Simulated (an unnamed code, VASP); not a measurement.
**Two plane-wave programs on VAuSe3**

```
V Se Au
1.0
     4.70233    0.00000    0.00000
     0.00000    4.70233    0.00000
     0.00000    0.00000    4.70233
V Se Au
1 3 1
Direct
  0.00000 0.00000 0.00000
  0.00000 0.50000 0.50000
  0.50000 0.00000 0.50000
  0.50000 0.50000 0.00000
  0.50000 0.50000 0.50000
```

Alike in both runs: task relaxation of cell and atoms; functional PBE; k mesh 4 × 4 × 4; occupations gaussian, width 0.1 eV; collinear spin.

|  | VASP | unnamed code |
| --- | --- | --- |
| version | VASP 6.6.1 | unnamed code |
| potentials or method | VASP PAW PBE potentials, release 64 (V_sv, Se, Au), cutoff 600 eV | scalar-relativistic, plane waves, PAW |
| valence electrons in the cell | 42 | 80 |

|  | VASP | unnamed code | unnamed code less VASP |
| --- | --- | --- | --- |
| gap on the k mesh at the Fermi level, each at its own relaxed structure (eV) | none | none | - |
| net moment per atom (μB) | 0.04 | 0.55 | +0.507 |
| size of the moment on the site where the two differ most (μB) | 0.21 | 3.22 | +3.014 |
| relaxed volume (Å³/atom) | 25.42 | 25.63 | +0.209 |
| relaxed cell length with the largest relative difference (Å) | 5.028 | 5.042 | +0.0137 |

The net moments are unlike, so the other rows may belong to different states. Site moments also hang on the region over which each program counts them. A gap of «none» marks a metal or a gap that the smearing closes. VASP's potentials hold 42 valence electrons a cell and the unnamed code's 80, so a difference there can come from the potentials and not from the codes.

Neither program's run includes spin-orbit coupling. Noted on VASP's run: the volume moved by over 15 %.

Time and hardware:

- unnamed code: 53 s of wall time on 1 thread of an Arm Neoverse V1, started by `dft run input.yaml --threads 1 --pin off --max-ram 2560MiB --backend cpu --events-out ev --progress --plain --runs-dir out`.

Each time is that of a single run on a shared host, so it is rough. The unnamed code's time covers its whole relaxation, of 5 steps. The unnamed code was a development build.
